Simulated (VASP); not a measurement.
Wanted: the native input for a VASP 6.6.1 run.

```
Task                   : single point
Functional             : PBE
Potentials or basis    : VASP PAW PBE potentials, release 64 (Mn_pv, Sb)
Cutoff                 : 520 eV
k mesh                 : 12 × 12 × 8
Occupations            : gaussian, width 0.05 eV
Spin                   : no spin polarisation
Dipole correction      : no
Further INCAR settings : ALGO = Fast; EDIFF = 1e-06; NBANDS = 26
```

The structure of MnSb lies in POSCAR:

```
MnSb
1.0
    4.0576943280      0.0000000000      0.0000000000
   -2.0288471640      3.5140663688      0.0000000000
    0.0000000000      0.0000000000      4.7516145369
Mn Sb
2 2
Direct
    0.0000000000      0.0000000000      0.0000000000
    0.0000000000      0.0000000000      0.5000000000
    0.3333333333      0.6666666667      0.2500000000
    0.6666666667      0.3333333333      0.7500000000
```

These files were run (other wordings do the same):

INCAR

```
SYSTEM = MnSb
PREC = Accurate
ENCUT = 520
EDIFF = 1E-6
ISMEAR = 0
SIGMA = 0.05
LREAL = .FALSE.
LASPH = .TRUE.
NELM = 80
ALGO = Fast
ISIF = 2
LWAVE = .FALSE.
LCHARG = .FALSE.
GGA = PE
NBANDS = 26
```

KPOINTS

```
Automatic mesh
0
G
  12 12 8
  0 0 0
```

Potentials or basis: VASP PAW PBE potentials, release 64 (Mn_pv, Sb).

Command:

```bash
$ cat potpaw_PBE.64/Mn_pv/POTCAR potpaw_PBE.64/Sb/POTCAR > POTCAR
$ mpirun -np 1 vasp_std > vasp.out
```

Results of the run:

```json
{
 "Pressure": "6.0 GPa",
 "Band gap on the k mesh": "zero (bands 18 and 19 overlap by 1.07 eV)"
}
```

Caveat: the cell stands under pressure; spin-orbit coupling is left out, which moves the levels of the heavy elements; the run has no spin polarisation.

Wall time 4 min on 1 thread of Oxide Virtual Turin-like Processor, on a shared host, peak memory 0.24 GiB.
